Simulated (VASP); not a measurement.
Write the native input for VASP 6.6.1 that does the following.

```yaml
Task: single point
Functional: PBE
Potentials_or_basis: VASP PAW PBE potentials, release 64 (Fe)
Cutoff: 520 eV
k_mesh: 17 × 17 × 1
Occupations: fermi-dirac, width 0.1 eV
Spin: collinear spin, ferromagnetic start
Starting_moments: "[2.5] μB"
Dipole_correction: yes
Further_INCAR_settings: ALGO = Normal; EDIFF = 1e-06; NBANDS = 14
```

The structure of Fe lies in POSCAR:

```
Fe
1.0
    2.4520239144      0.0000000000      0.0000000000
   -0.8173413048      2.3117903167      0.0000000000
    0.0000000000      0.0000000000      7.0000000000
Fe
1
Direct
    0.0000000000      0.0000000000      0.5000000000
```

These files were run (other wordings do the same):

INCAR

```
PREC = Accurate ; ENCUT = 520
EDIFF = 1E-6 ; ISMEAR = -1
SIGMA = 0.1 ; LREAL = False
LASPH = True ; NELM = 150
ALGO = Normal ; ISIF = 2
LWAVE = False ; LCHARG = False
ISPIN = 2 ; MAGMOM = 2.5
LORBIT = 11 ; LMAXMIX = 4
LDIPOL = True ; IDIPOL = 3
DIPOL = 0.5 0.5 0.500 ; GGA = PE
NBANDS = 14
```

KPOINTS

```
regular mesh
0
Gamma
  17 17 1
```

Potentials or basis: VASP PAW PBE potentials, release 64 (Fe).

Launch:

```sh
$ cat potpaw_PBE.64/Fe/POTCAR > POTCAR
$ mpirun -np 1 vasp_std > vasp.out
```

It gave:

```yaml
Net_moment: 2.91 μB per cell
Site_moments: Fe +2.84 μB
Valence_electrons_inside_the_program's_atomic_spheres: Fe 6.91
```

Wall time 35 s on 1 thread of Intel(R) Xeon(R) 6975P-C (Granite Rapids), with other jobs on the host, peak memory 0.2 GiB.
